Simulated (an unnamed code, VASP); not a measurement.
Two plane-wave programs on B

```xyz
8
Lattice="3.6710 0.0000 0.0000 0.0000 3.6710 0.0000 0.0000 0.0000 3.6710" Properties=species:S:1:pos:R:3 pbc="T T T"
B     1.8355    1.8355    1.8355
B     0.0000    0.0000    0.0000
B     0.9178    0.0000    1.8355
B     1.8355    0.9178    0.0000
B     1.8355    2.7533    0.0000
B     2.7533    0.0000    1.8355
B     0.0000    1.8355    2.7533
B     0.0000    1.8355    0.9178
```

Alike in both runs: functional PBE; k mesh 4 × 4 × 4; occupations gaussian, width 0.1 eV; no spin polarisation.

The unnamed code relaxed the structure, and its values are those at the end. VASP's run is a single point on that final structure, the one shown.

```csv
,VASP,unnamed code
version,VASP 6.6.1,unnamed code
potentials or method,"VASP PAW PBE potentials, release 64 (B)","scalar-relativistic, plane waves, PAW"
plane-wave cutoff (eV),520,420
valence electrons in the cell,24,24
```

```csv
,VASP,unnamed code,unnamed code less VASP
gap on the k mesh at the Fermi level (eV),none,none,-
pressure (GPa),-0.3,-0.3,+0.08
```

A gap of «none» marks a metal or a gap that the smearing closes.

The k mesh is coarse, so the values compare programs but aren't converged.
